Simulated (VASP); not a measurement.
# Nb: single point with PBEsol

The system is Nb.

```
Nb
1.0
     0.00000    2.08516    2.08516
     2.08516    0.00000    2.08516
     2.08516    2.08516    0.00000
Nb
1
Cartesian
  0.0000 0.0000 0.0000
```

This isn't the form of Nb at room conditions, which is bcc.

```
Program             : VASP 6.6.1
Task                : single point
Functional          : PBEsol
Potentials or basis : VASP PAW PBE potentials, release 64 (Nb_sv)
Cutoff              : 500 eV
k mesh              : 18 × 18 × 18
Occupations         : gaussian, width 0.1 eV
Spin                : no spin polarisation
```

```
Pressure               : -0.3 GPa
Band gap on the k mesh : zero (an odd number of electrons rules out a gap without spin polarisation)
```

Levels at points of the mesh, in eV from the Fermi level:
| k point | band 3 | band 4 | band 5 | band 6 | band 7 | band 8 | band 9 | band 10 |
| --- | --- | --- | --- | --- | --- | --- | --- | --- |
| (0.00, 0.00, 0.00) | -30.00 | -30.00 | -6.34 | 0.08 | 0.08 | 0.08 | 2.80 | 2.80 |
| (0.50, 0.00, 0.00) | -30.17 | -30.17 | -3.99 | -0.13 | -0.13 | 1.49 | 4.88 | 4.88 |
| (0.50, 0.50, 0.00) | -30.47 | -30.47 | -4.27 | -3.50 | 3.78 | 4.85 | 5.49 | 5.49 |

Run time: 26 s on 1 thread of Intel Xeon 8481C (shared host), peak memory 0.17 GiB.

Caveat: the PAW data sets were made with another functional, which shifts forces and pressure a little.
